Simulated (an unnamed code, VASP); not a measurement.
One calculation of HgTe, two programs

File POSCAR:

```
HgTe
1.0
    0.0000000000      3.2860752822      3.2860752822
    3.2860752822      0.0000000000      3.2860752822
    3.2860752822      3.2860752822      0.0000000000
Hg Te
1 1
Direct
    0.0000000000      0.0000000000      0.0000000000
    0.2576078598      0.2423921402      0.2576078598
```

The input INCAR.step1:

```
PREC = Accurate
ENCUT = 520
ISMEAR = 0
SIGMA = 0.05
LREAL = False
LASPH = True
NELM = 100
NBANDS = 16
GGA = PE
ALGO = Normal
EDIFF = 1E-4
LWAVE = True
LCHARG = False
```

The input INCAR.step2:

```
PREC = Accurate
ENCUT = 520
EDIFF = 1E-7
ISMEAR = 0
SIGMA = 0.05
LREAL = False
LASPH = True
NELM = 100
ALGO = Normal
ISIF = 2
LWAVE = False
LCHARG = False
METAGGA = R2SCAN
LMIXTAU = True
NBANDS = 16
ISTART = 1
```

KPOINTS

```
regular mesh
0
Gamma
  10 10 10
```

Input for the unnamed code:

```yaml
crystal:
  lattice:
    - [0.0, 3.2860752822, 3.2860752822]
    - [3.2860752822, 0.0, 3.2860752822]
    - [3.2860752822, 3.2860752822, 0.0]
  atoms:
    - { symbol: Hg, position: [0.0, 0.0, 0.0] }
    - { symbol: Te, position: [0.2576078598, 0.2423921402, 0.2576078598] }
basis:
  ecutwfc: 500
  ecutrho_ratio: 4
kpoints:
  mp_grid: { grid: [10, 10, 10] }
hamiltonian:
  xc: r2scan
scf:
  occupations: { method: gaussian, width: 0.05 }
output:
  forces: true
  stress: true
  eigenvalues: true
  write_density: true
  write_potential: true
  elf: true
  volumetric_format: npy
```

Alike in both runs: task single point; functional r2SCAN; k mesh 10 × 10 × 10; occupations gaussian, width 0.05 eV; no spin polarisation.

|  | VASP | unnamed code |
| --- | --- | --- |
| version | VASP 6.6.1 | unnamed code |
| potentials or method | VASP PAW PBE potentials, release 64 (Hg, Te) | scalar-relativistic, plane waves, PAW |
| plane-wave cutoff (eV) | 520 | 500 |
| valence electrons in the cell | 18 | 36 |

```csv
,VASP,unnamed code,unnamed code less VASP
pressure (GPa),0.1,0.1,-0.06
"traceless stress, the component that is largest in VASP (GPa)",-0.47,-0.47,+0.008
rms of the force components (eV/Å),0.085,0.084,-0.0017
```

VASP's potentials were made for PBE, not for r2SCAN. Atom by atom the forces differ by 0.002 eV/Å (rms over components). With one functional, cell and mesh, what is left measures potentials, basis and numerics. VASP's potentials hold 18 valence electrons a cell and the unnamed code's 36, so a difference there can come from the potentials and not from the codes.

Neither program's run includes spin-orbit coupling.

Cost of the runs:

|  | unnamed code | VASP |
| --- | --- | --- |
| wall time | 34 s | not given |
| run on | 2 threads | 1 core |
| processor | Arm Neoverse V2 | Intel Xeon Platinum 8488C (Sapphire Rapids) |
| launch command | `dft run input.yaml --threads 2 --pin off --max-ram 2662MiB --backend cpu --events-out ev --progress --plain --runs-dir out` | `mpirun -np 1 vasp_std > vasp.out` |

Each time is that of a single run on a shared host, so it is rough. A time includes anything else that the run computed. The unnamed code was a development build. These times show the scale of the cost.
